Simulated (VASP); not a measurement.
Write the native input for VASP 6.6.1 that does the following.

```
Task                   : single point
Functional             : PBE
Potentials or basis    : VASP PAW PBE potentials, release 64 (Te, Ti_sv)
Cutoff                 : 500 eV
k mesh                 : 8 × 8 × 8
Occupations            : methfessel-paxton, width 0.04 eV
Spin                   : no spin polarisation
Dipole correction      : no
Further INCAR settings : ALGO = Normal; EDIFF = 1e-06; NBANDS = 16
```

The structure of TiTe lies in POSCAR:

```
TiTe
1.0
    0.0000000000      2.8920040000      2.8920040000
    2.8920040000      0.0000000000      2.8920040000
    2.8920040000      2.8920040000      0.0000000000
Te Ti
1 1
Direct
    0.0000000000      0.0000000000      0.0000000000
    0.5000000000      0.5000000000      0.5000000000
```

The input as run:

INCAR

```
ALGO     = Normal         # electronic algorithm
EDIFF    = 1E-6           # SCF threshold, eV
ENCUT    = 500            # plane-wave cutoff, eV
GGA      = PE             # functional
GGA_COMPAT= False        
ISIF     = 2              # what is computed and relaxed
ISMEAR   = 1              # smearing method
LASPH    = True           # aspherical terms in the spheres
LCHARG   = True           # write CHGCAR
LELF     = True           # ELF
LREAL    = False          # projectors in reciprocal space
LVHAR    = True         
LWAVE    = False          # write WAVECAR
NBANDS   = 16             # bands
NELM     = 120            # most SCF steps
PREC     = Accurate       # precision mode
SIGMA    = 0.04           # smearing width, eV
```

KPOINTS

```
k-points
0
Gamma
  8 8 8
```

Potentials or basis: VASP PAW PBE potentials, release 64 (Te, Ti_sv).

Command:

```bash
$ cat potpaw_PBE.64/Te/POTCAR potpaw_PBE.64/Ti_sv/POTCAR > POTCAR
$ mpirun -np 1 vasp_std > vasp.out
```

Results of the run:

```json
{"Pressure": "-4.7 GPa", "Band gap on the k mesh": "zero (band 9 reaches 8.78 eV, above the bottom of band 10 at 7.79 eV)"}
```

Caveat: spin-orbit coupling is left out, which moves the levels of the heavy elements.

Wall time 18 s on 1 thread of Intel(R) Xeon(R) Platinum 8488C (Sapphire Rapids), on a shared host, peak memory 0.17 GiB.
